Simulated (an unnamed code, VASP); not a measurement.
Te2Mo: VASP beside the unnamed code

INCAR

```
SYSTEM = Te2Mo
PREC = Accurate ; ENCUT = 400
EDIFF = 1E-6 ; ISMEAR = 0
SIGMA = 0.1 ; LREAL = .FALSE.
LASPH = .TRUE. ; NELM = 120
ALGO = Normal ; ISIF = 2
LWAVE = .FALSE. ; LCHARG = .FALSE.
LDIPOL = .TRUE. ; IDIPOL = 3
DIPOL = 0.5 0.5 0.405 ; GGA = PE
IVDW = 12 ; NBANDS = 35
GGA_COMPAT = .FALSE. ; NELMDL = -8
```

KPOINTS

```
Automatic mesh
0
G
  12 12 1
  0 0 0
```

POSCAR

```
Te2Mo
1.0
    3.4444289651      0.0000000000      0.0000000000
   -1.7222144826      2.9829629853      0.0000000000
    0.0000000000      0.0000000000     25.0106133632
Mo Te
2 4
Direct
    0.0000000000      0.0000000000      0.2549978782
   -0.3333333333      0.5000000000      0.5542830886
    0.3333333333      0.6666666667      0.3300721402
    0.6666666667      0.3333333333      0.1799236162
    0.0000000000      1.1666666667      0.6293573506
    0.3333333333      0.8333333333      0.4792088266
```

Input for the unnamed code:

```yaml
crystal:
  lattice:
    - [3.4444289651, 0.0, 0.0]
    - [-1.7222144826, 2.9829629853, 0.0]
    - [0.0, 0.0, 25.0106133632]
  atoms:
    - { symbol: Mo, position: [0.0, 0.0, 0.2549978782] }
    - { symbol: Te, position: [0.3333333333, 0.6666666667, 0.3300721402] }
    - { symbol: Te, position: [0.6666666667, 0.3333333333, 0.1799236162] }
    - { symbol: Mo, position: [-0.3333333333, 0.5, 0.5542830886] }
    - { symbol: Te, position: [0.0, 1.1666666667, 0.6293573506] }
    - { symbol: Te, position: [0.3333333333, 0.8333333333, 0.4792088266] }
basis:
  ecutwfc: 420
kpoints:
  mp_grid: { grid: [12, 12, 1] }
hamiltonian:
  xc: pbe
  pseudopotentials: { kind: paw, paw: { folder: soft_1 } }
  dispersion: d3bj
scf:
  occupations: { method: gaussian, width: 0.1 }
output:
  forces: true
  eigenvalues: true
efield:
  axis: 3
  dipole_correction: true
  ramp_width: 0.04
```

Alike in both runs: task single point; functional PBE; dispersion D3(BJ); k mesh 12 × 12 × 1; occupations gaussian, width 0.1 eV; no spin polarisation.

|  | VASP | unnamed code |
| --- | --- | --- |
| version | VASP 6.6.1 | unnamed code |
| potentials or method | VASP PAW PBE potentials, release 64 (Mo_sv, Te) | scalar-relativistic, plane waves, PAW |
| plane-wave cutoff (eV) | 400 | 420 |
| valence electrons in the cell | 52 | 92 |

The unnamed code gave:

| Quantity | Value |
| --- | --- |
| gap on the k mesh at the Fermi level (eV) | none |
| rms of the force components (eV/Å) | 0.024 |

Task: Estimate VASP's values.

Result: gap on the k mesh at the Fermi level (eV): none; rms of the force components (eV/Å): 0.021.

A gap of «none» marks a metal or a gap that the smearing closes. VASP's potentials hold 52 valence electrons a cell and the unnamed code's 92, so a difference there can come from the potentials and not from the codes.

Spin-orbit coupling is off throughout.

Cost of the runs:

- unnamed code: 49 s of wall time on 1 thread of an Intel Xeon 6975P-C (Granite Rapids), started by `dft run input.yaml --threads 1 --pin off --max-ram 3072MiB --backend cpu --events-out ev --progress --plain --runs-dir out`.

Each run was timed once on a host shared with other jobs, which can slow it. A run may also have computed things that aren't shown. The unnamed code was a development build.
